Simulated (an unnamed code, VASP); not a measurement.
# One calculation of CsI, two programs

```
Cs I
1.0
     4.58091    0.22944    0.22944
     0.22944    4.58091    0.22944
     0.22944    0.22944    4.58091
Cs I
1 1
Direct
  0.00000 0.00000 0.00000
  0.50000 0.50000 0.50000
```

Change from the starting cell: epitaxial_111 strain -5.6%.

Alike in both runs: task single point; functional r2SCAN; k mesh 6 × 6 × 6; no spin polarisation.

|  | VASP | unnamed code |
| --- | --- | --- |
| version | VASP 6.6.1 | unnamed code |
| potentials or method | VASP PAW PBE potentials, release 64 (Cs_sv, I) | plane waves, PAW |
| plane-wave cutoff (eV) | 550 | 500 |
| occupations | gaussian, width 0.01 eV | fixed |
| valence electrons in the cell | 16 | 26 |

```csv
,VASP,unnamed code,unnamed code less VASP
gap on the k mesh at the Fermi level (eV),4.59,4.61,+0.020
pressure (GPa),0.8,0.8,-0.04
"traceless stress, the component that is largest in VASP (GPa)",-0.40,-0.40,+0.009
```

VASP's potentials were made for PBE, not for r2SCAN. VASP's potentials hold 16 valence electrons a cell and the unnamed code's 26, so a difference there can come from the potentials and not from the codes.

Neither program's run includes spin-orbit coupling.

Time and hardware:

|  | VASP | unnamed code |
| --- | --- | --- |
| wall time | not given | 12 s |
| run on | 1 core | 4 threads |
| processor | Intel Xeon 8259CL | not recorded |
| launch command | `mpirun -np 1 vasp_std > vasp.out` | `dft run input.yaml --threads 4 --pin off --max-ram 3686MiB --backend cpu --events-out ev --progress --plain --runs-dir out` |

Each time is that of a single run on a host shared with other jobs, which can slow it. A run may also have computed things that aren't shown. The unnamed code was a development build.
